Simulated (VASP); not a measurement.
A run of VASP 6.6.1 is set up as follows.

The input INCAR:

```
PREC = Accurate ; ENCUT = 520
EDIFF = 1E-6 ; ISMEAR = 0
SIGMA = 0.1 ; LREAL = F
LASPH = T ; NELM = 150
ALGO = Fast ; ISIF = 2
LWAVE = F ; LCHARG = F
ISPIN = 2 ; MAGMOM = 3.5 0
LORBIT = 11 ; LMAXMIX = 4
GGA = PE ; NBANDS = 18
```

Contents of KPOINTS:

```
regular mesh
0
Gamma
  14 14 14
```

The input POSCAR:

```
ReS
1.0
    2.9755249437      0.0000000000      0.0000000000
    0.0000000000      2.9755249437      0.0000000000
    0.0000000000      0.0000000000      2.9755249437
Re S
1 1
Direct
    0.0000000000      0.0000000000      0.0000000000
    0.5000000000      0.5000000000      0.5000000000
```

Potentials or basis: VASP PAW PBE potentials, release 64 (Re, S).

Run with:

```bash
$ cat potpaw_PBE.64/Re/POTCAR potpaw_PBE.64/S/POTCAR > POTCAR
$ mpirun -np 1 vasp_std > vasp.out
```

Q: What does it give for the net moment?

A: 0.00 μB per cell.

Q: Estimate the pressure.

A: 0.9 GPa.

The PBE single point behind this (2 atoms in its input) needed 2.9 min of wall time on one MPI rank of virtual AMD Turin. The host was shared with other jobs.
